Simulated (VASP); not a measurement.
Set up this calculation in VASP 6.6.1, as the native input.

| Quantity | Value |
| --- | --- |
| Task | single point |
| Functional | PBE |
| Potentials or basis | VASP PAW PBE potentials, release 64 (Y_sv) |
| Cutoff | 520 eV |
| k mesh | 10 × 10 × 3 |
| Occupations | fermi-dirac, width 0.08 eV |
| Spin | no spin polarisation |
| Dipole correction | no |
| Further INCAR settings | ALGO = Normal; EDIFF = 1e-06; NBANDS = 30 |

The structure of Y lies in POSCAR:

```
Y
1.0
    3.4787162767      0.0000000000      0.0000000000
   -1.7393581383      3.0126566682      0.0000000000
    0.0000000000      0.0000000000     11.1799858700
Y
4
Direct
    0.0000000000      0.0000000000      0.0000000000
    0.0000000000      0.0000000000      0.5000000000
    0.3333333333      0.6666666667      0.2500000000
    0.6666666667      0.3333333333      0.7500000000
```

One way to write it, as run:

INCAR

```
ALGO     = Normal         # electronic algorithm
EDIFF    = 1E-6           # SCF threshold, eV
ENCUT    = 520            # plane-wave cutoff, eV
GGA      = PE             # functional
ISIF     = 2              # what is computed and relaxed
ISMEAR   = -1             # smearing method
LASPH    = T              # aspherical terms in the spheres
LCHARG   = T              # write CHGCAR
LELF     = T              # ELF
LREAL    = F              # projectors in reciprocal space
LVHAR    = T            
LWAVE    = F              # write WAVECAR
NBANDS   = 30             # bands
NELM     = 80             # most SCF steps
PREC     = Accurate       # precision mode
SIGMA    = 0.08           # smearing width, eV
```

KPOINTS

```
k-points
0
Gamma
  10 10 3
```

Potentials or basis: VASP PAW PBE potentials, release 64 (Y_sv).

Command:

```bash
$ cat potpaw_PBE.64/Y_sv/POTCAR > POTCAR
$ mpirun -np 1 vasp_std > vasp.out
```

It gave:

```
Pressure               : 4.7 GPa
Band gap on the k mesh : zero (bands 22 and 23 overlap by 1.21 eV)
```

Caveat: the cell stands under pressure.

Run time: 89 s on 1 thread of Intel Xeon 8481C, on a shared host, peak memory 0.28 GiB.
